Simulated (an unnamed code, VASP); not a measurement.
## Two plane-wave programs on CuSn2

```
CELL_PARAMETERS angstrom
-1.60734 1.60734 6.44868
1.60734 -1.60734 6.44868
1.60734 1.60734 -6.44868
ATOMIC_POSITIONS crystal
Cu 0.00000 0.00000 0.00000
Sn 0.36213 0.36213 0.00000
Sn 0.63787 0.63787 0.00000
```

Alike in both runs: task electric field gradients; functional PBE; k mesh 18 × 18 × 18; occupations fermi-dirac, width 0.15 eV; no spin polarisation.

|  | VASP | unnamed code |
| --- | --- | --- |
| version | VASP 6.6.1 | unnamed code |
| potentials or method | VASP PAW PBE potentials, release 64 (Cu, Sn_d) | scalar-relativistic, plane waves, PAW |
| plane-wave cutoff (eV) | 520 | 420 |
| valence electrons in the cell | 39 | 47 |

VASP gave:

```
gap on the k mesh at the Fermi level (eV)            : none
pressure (GPa)                                       : 0.0
rms of the force components (eV/Å)                   : 0.007
size of Vzz on the site where it differs most (V/Å²) : 1.0
```

Problem. Estimate the unnamed code's values.

Solution. gap on the k mesh at the Fermi level (eV): none; pressure (GPa): 0.0; rms of the force components (eV/Å): 0.000; size of Vzz on the site where it differs most (V/Å²): 2.7.

Atom by atom the forces differ by 0.007 eV/Å (rms over components). A gap of «none» marks a metal or a gap that the smearing closes. VASP's potentials hold 39 valence electrons a cell and the unnamed code's 47, so a difference there can come from the potentials and not from the codes.
